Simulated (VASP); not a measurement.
Wanted: the native input for a VASP 6.6.1 run.

```yaml
Task: single point
Functional: r2SCAN
Potentials_or_basis: VASP PAW PBE potentials, release 64 (B)
Cutoff: 550 eV
k_mesh: 16 × 16 × 16
Occupations: fermi-dirac, width 0.08 eV
Spin: no spin polarisation
Dipole_correction: no
Further_INCAR_settings: ALGO = Normal; EDIFF = 1e-06; NBANDS = 8
```

Crystal: B.

```
B
1.0
     0.00000    1.43242    1.43242
     1.43242    0.00000    1.43242
     1.43242    1.43242    0.00000
B
1
Direct
  0.00000 0.00000 0.00000
```

These files were run (other wordings do the same):

POSCAR

```
B
1.0
    0.0000000000      1.4324167111      1.4324167111
    1.4324167111      0.0000000000      1.4324167111
    1.4324167111      1.4324167111      0.0000000000
B
1
Direct
    0.0000000000      0.0000000000      0.0000000000
```

INCAR.step1

```
PREC = Accurate
ENCUT = 550
ISMEAR = -1
SIGMA = 0.08
LREAL = F
LASPH = T
NELM = 120
NBANDS = 8
GGA = PE
ALGO = Normal
EDIFF = 1E-5
LWAVE = T
LCHARG = F
GGA_COMPAT = F
```

INCAR.step2

```
PREC = Accurate
ENCUT = 550
EDIFF = 1E-6
ISMEAR = -1
SIGMA = 0.08
LREAL = F
LASPH = T
NELM = 120
ALGO = Normal
ISIF = 2
LWAVE = F
LCHARG = F
METAGGA = R2SCAN
LMIXTAU = T
NBANDS = 8
ISTART = 1
GGA_COMPAT = F
```

KPOINTS

```
Automatic mesh
0
Gamma
  16 16 16
```

Potentials or basis: VASP PAW PBE potentials, release 64 (B).

Launch:

```sh
$ cat potpaw_PBE.64/B/POTCAR > POTCAR
$ cp INCAR.step1 INCAR
$ mpirun -np 1 vasp_std > vasp.out
$ cp INCAR.step2 INCAR
$ mpirun -np 1 vasp_std > vasp.out
```

Results of the run:

| Quantity | Value |
| --- | --- |
| Pressure | -3.5 GPa |

Caveat: the PAW data sets were made with another functional, which shifts forces and pressure a little.

It took 25 s on 1 thread of Intel Xeon 8259CL (shared host), peak memory 0.11 GiB.
